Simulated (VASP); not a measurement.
Write the native input for VASP 6.6.1 that does the following.

```
Task                   : relaxation of cell and atoms
Functional             : PBE
Dispersion             : D3(BJ)
Potentials or basis    : VASP PAW PBE potentials, release 64 (Ca_sv, O)
Cutoff                 : 600 eV
k mesh                 : 10 × 10 × 10
Occupations            : gaussian, width 0.02 eV
Spin                   : no spin polarisation
Target pressure        : 50 GPa
Dipole correction      : no
Further INCAR settings : ALGO = Normal; EDIFF = 1e-07; IBRION = 2; EDIFFG = -0.002; NSW = 100; ISIF = 3
```

The structure of CaO lies in POSCAR:

```
CaO
1.0
    0.0000000000      2.1968662610      2.1968662610
    2.1968662610      0.0000000000      2.1968662610
    2.1968662610      2.1968662610      0.0000000000
Ca O
1 1
Direct
    0.0000000000      0.0000000000      0.0000000000
    0.5000000000      0.5000000000      0.5000000000
```

One way to write it, as run:

INCAR

```
ALGO = Normal ; EDIFF = 1E-7
EDIFFG = -0.002 ; ENCUT = 600
GGA = PE ; GGA_COMPAT = F
IBRION = 2 ; ISIF = 3
ISMEAR = 0 ; IVDW = 12
LASPH = T ; LCHARG = F
LREAL = F ; LWAVE = F
NELM = 120 ; NELMIN = 4
NSW = 100 ; PREC = Accurate
PSTRESS = 500.0 ; SIGMA = 0.02
```

KPOINTS

```
k-points
0
Gamma
  10 10 10
```

Potentials or basis: VASP PAW PBE potentials, release 64 (Ca_sv, O).

Command:

```bash
$ cat potpaw_PBE.64/Ca_sv/POTCAR potpaw_PBE.64/O/POTCAR > POTCAR
$ mpirun -np 1 vasp_std > vasp.out
```

It gave:

The relaxed volume is 10.66 Å³/atom, the relaxed cell is a = 3.113 Å, b = 3.113 Å, c = 3.113 Å, α = 60.00°, β = 60.00°, γ = 60.00° and the space group after relaxing (to 0.1 Å) is Fm-3m (No. 225). The energy change on relaxing (the run minimises the enthalpy) is -18.8 meV/atom. The ionic steps are 3, the pressure after relaxing is 50.0 GPa and the band gap on the k mesh is 3.36 eV (least direct gap 3.59 eV). The dispersion energy per atom is -0.358 eV.

Caveat: the cell is relaxed towards a set pressure, so the run minimises the enthalpy, not the energy.

Wall time 57 s on 1 thread of Intel(R) Xeon(R) Processor (Emerald Rapids) (shared host), peak memory 0.18 GiB.
